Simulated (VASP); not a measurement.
# BN (I-4m2) in VASP: single point with PBE

Aim: the single point of BN with PBE.

Everything below comes from runs of VASP 6.6.1. Logs are shortened: lines on timing, memory, paths and dates and some standing lists are left out, and cuts for length are marked.

## Step 1: The cell of the first run

The structure is tetragonal, space group I-4m2 (No. 119). The conventional cell has a = 2.537 Å, b = 2.537 Å, c = 3.646 Å, α = 90.00°, β = 90.00°, γ = 90.00°. B (site symmetry -4m2) has 4 N at 1.56 Å within 2.1 Å. N (site symmetry -4m2) has 4 B at 1.56 Å within 2.1 Å.

## Step 2: Single point, PBE (strained cell)

The input, INCAR:

```
SYSTEM = BN
  ALGO = Normal
  EDIFF = 1E-6
  ENCUT = 600
  GGA = PE
  GGA_COMPAT = .False.
  ISIF = 2
  ISMEAR = 0
  LASPH = .True.
  LCHARG = .False.
  LREAL = .False.
  LWAVE = .False.
  NBANDS = 11
  NELM = 120
  PREC = Accurate
  SIGMA = 0.02
```

The input, KPOINTS:

```
k-points
0
Gamma
  10 10 10
  0 0 0
```

The input, POSCAR:

```
BN
1.0
    0.0000000000      1.7939223281      1.8229150122
    1.7939223281      0.0000000000      1.8229150122
    1.7939223281      1.7939223281      0.0000000000
B N
1 1
Direct
    0.0000000000      0.0000000000      0.0000000000
    0.2500000000      0.2500000000      0.2500000000
```

Potentials or basis: VASP PAW PBE potentials, release 64 (B, N).

On the command line:

```sh
cat potpaw_PBE.64/B/POTCAR potpaw_PBE.64/N/POTCAR > POTCAR
mpirun -np 1 vasp_std > vasp.out
```

OUTCAR:

```text
SYSTEM = BN
   EDIFF = 1E-6
   ENCUT = 600
   GGA = PE
   ISIF = 2
   ISMEAR = 0
   LASPH = .True.
   LREAL = .False.
   NELM = 120
   PREC = Accurate

 ion  position               nearest neighbor table
   1  0.000  0.000  0.000-   2 1.56   2 1.56   2 1.56   2 1.56
   2  0.250  0.250  0.250-   1 1.56   1 1.56   1 1.56   1 1.56

  LATTYP: Found a body centered tetragonal cell.
 ALAT       =     2.5369892862
 C/A-ratio  =     1.4370695391

  Lattice vectors:

 A1 = (  -1.7939223281,   0.0000000000,   1.8229150122)
 A2 = (   1.7939223281,   0.0000000000,   1.8229150122)
 A3 = (   0.0000000000,   1.7939223281,  -1.8229150122)

Analysis of symmetry for initial positions (statically):
=====================================================================
 Subroutine PRICEL returns:
 Original cell was already a primitive cell.

 Routine SETGRP: Setting up the symmetry group for a
 body centered tetragonal supercell.

 Subroutine GETGRP returns: Found  8 space group operations
 (whereof  8 operations were pure point group operations)
 out of a pool of 16 trial point group operations.

The static configuration has the point symmetry D_2d.

Analysis of symmetry for dynamics (positions and initial velocities):
=====================================================================
 Subroutine PRICEL returns:
 Original cell was already a primitive cell.

 Routine SETGRP: Setting up the symmetry group for a
 body centered tetragonal supercell.

 Subroutine GETGRP returns: Found  8 space group operations
 (whereof  8 operations were pure point group operations)
 out of a pool of 16 trial point group operations.

The dynamic configuration has the point symmetry D_2d.

 Subroutine INISYM returns: Found  8 space group operations
 (whereof  8 operations are pure point group operations),
 and found     1 'primitive' translations

----------------------------------------------------------------------------------------

                                     Primitive cell

  volume of cell :      11.7329

  direct lattice vectors                    reciprocal lattice vectors
     0.000000000  1.793922328  1.822915012    -0.278718868  0.278718868  0.274285963
     1.793922328  0.000000000  1.822915012     0.278718868 -0.278718868  0.274285963
     1.793922328  1.793922328  0.000000000     0.278718868  0.278718868 -0.274285963

  length of vectors
     2.557572376  2.557572376  2.536989286     0.480209542  0.480209542  0.480209542

  position of ions in fractional coordinates (direct lattice)
     0.000000000  0.000000000  0.000000000
[... 81 lines left out ...]
   NSW    =      0    number of steps for IOM
   IBRION =     -1    ionic relax: 0-MD 1-quasi-New 2-CG
   NFREE  =      0    steps in history (QN), initial steepest desc. (CG)
   ISIF   =      2    stress and relaxation
   ISYM   =      2    0-nonsym 1-usesym 2-fastsym
   POTIM  = 0.5000    time-step for ionic-motion
   TEBEG  =    0.0;   TEEND  =   0.0 temperature during run
   PSTRESS=    0.0 pullay stress
   NELECT =       8.0000    total number of electrons
   NUPDOWN=      -1.0000    fix difference up-down
   EMIN   =  10.00;   EMAX   =-10.00  energy-range for DOS
   EFERMI =   0.00;   METHOD = LEGACY
   ISMEAR =     0;   SIGMA  =   0.02  broadening in eV -4-tet -1-fermi 0-gaus
   EFERMI_NEDOS =   21; number of points for ismear=-14 and -15
   IALGO  =     38    algorithm
   IMIX   =      4    mixing-type and parameters
     AMIX     =   0.40;   BMIX     =  1.00
     AMIX_MAG =   1.60;   BMIX_MAG =  1.00
  volume/ion in A,a.u.               =       5.87        39.59
  Fermi-wavevector in a.u.,A,eV,Ry     =   1.440910  2.722926 28.248720  2.076222
  Thomas-Fermi vector in A             =   2.559602
   LORBIT       =      0    0 simple, 1 ext, 2 COOP (PROOUT), +10 PAW based schemes
   GGA     = PE    functional components
   LHFCALC =     F    Hartree Fock is set to
   AEXX    =    0.0000 exact exchange contribution
   IVDW    =     0    specifies the selected vdW correction
   LEPSILON=     F    determine dielectric tensor
   LRPA    =     F    only Hartree local field effects (RPA)
 non-spin polarized calculation
 Gauss-broadening in eV      SIGMA  =   0.02
  energy-cutoff  :      600.00
  volume of cell :       11.73
 maximum number of plane-waves:       404
   NGX = 11   NGY = 11   NGZ = 11

 number of electron       7.9999999 magnetization

 Free energy of the ion-electron system (eV)
  ---------------------------------------------------
  ext. energy  EPLUGINS =         0.00000000
  ---------------------------------------------------
  free energy    TOTEN  =       -17.44715686 eV

  energy without entropy =      -17.44715686  energy(sigma->0) =      -17.44715686

 E-fermi :   7.7362     XC(G=0): -12.8551

 val. band max:        7.5390086882   @ k =   0.0000   0.0000   0.0000
 cond. band min:      11.8593413213   @ k =   0.5000   0.0000   0.5000
 fundamental gap:      4.3203326331
 Fermi energy:         7.7361891328

 k-point     1 :       0.0000    0.0000    0.0000
  band No.  band energies     occupation
      1     -12.8214      2.00000
      2       7.3756      2.00000
      3       7.5390      2.00000
      4       7.5390      2.00000
      5      16.2998      0.00000
      6      16.2998      0.00000
      7      16.4143      0.00000
      8      17.9399      0.00000
      9      32.3626      0.00000
     10      34.8796      0.00000
     11      35.3943      0.00000
[... 309 lines left out ...]
 k-point    24 :       0.4000    0.3000    0.0000
  band No.  band energies     occupation
      1      -9.1013      2.00000
      2       0.5925      2.00000
      3       2.9904      2.00000
      4       3.5173      2.00000
      5      13.7596      0.00000
      6      18.3716      0.00000
      7      23.0047      0.00000
      8      23.1375      0.00000
      9      27.0853      0.00000
     10      34.5943      0.00000
     11      39.5494      0.00000

 [... further k-points ...]
[... 5 lines left out ...]
  --------------------------------------------------------------------------------------
  -------------------------------------------------------------------------------------
  Total        0.6567953      0.6567953     -0.0866036      0.0000000      0.0000000      0.0000000
  in kB       89.6885303     89.6885303    -11.8261386      0.0000000      0.0000000      0.0000000
  external PRESSURE =      55.8503073 kB  Pullay stress =       0.0000000 kB

 VOLUME and BASIS-vectors are now :
 -----------------------------------------------------------------------------
  energy-cutoff  :      600.00
  volume of cell :       11.73
      direct lattice vectors                 reciprocal lattice vectors
     0.000000000  1.793922328  1.822915012    -0.278718868  0.278718868  0.274285963
     1.793922328  0.000000000  1.822915012     0.278718868 -0.278718868  0.274285963
     1.793922328  1.793922328  0.000000000     0.278718868  0.278718868 -0.274285963

 POSITION                                       TOTAL-FORCE (eV/Angst)
 -----------------------------------------------------------------------------------
      0.00000      0.00000      0.00000        -0.000000     -0.000000     -0.000000
      0.89696      0.89696      0.91146         0.000000      0.000000      0.000000
 -----------------------------------------------------------------------------------
    total drift:                               -0.000000     -0.000000      0.000001

  FREE ENERGIE OF THE ION-ELECTRON SYSTEM (eV)
  ---------------------------------------------------
  free  energy   TOTEN  =       -17.4471568616 eV

  energy  without entropy=      -17.4471568616  energy(sigma->0) =      -17.44715686
```

stdout:

```text
POSCAR found type information on POSCAR B N
 POSCAR found :  2 types and       2 ions
 scaLAPACK will be used
 LDA part: xc-table for (Slater+PW92), standard interpolation
 POSCAR, INCAR and KPOINTS ok, starting setup
 FFT: planning ... GRIDC
 FFT: planning ... GRID_SOFT
 FFT: planning ... GRID
 WAVECAR not read
 entering main loop
```

Run time: 10 s. Hardware: 1 thread of Intel Xeon (Emerald Rapids), shared host; peak memory 0.13 GiB.

What came out:

- Free energy: -17.4472 eV
- Pressure: 5.6 GPa
- Band gap on the k mesh: 4.32 eV (least direct gap 8.76 eV)

Caveat: the cell differs from its parent crystal (strained cell); the stress differs along the axes, from -1 to 9 GPa. A k mesh can miss the band edges.
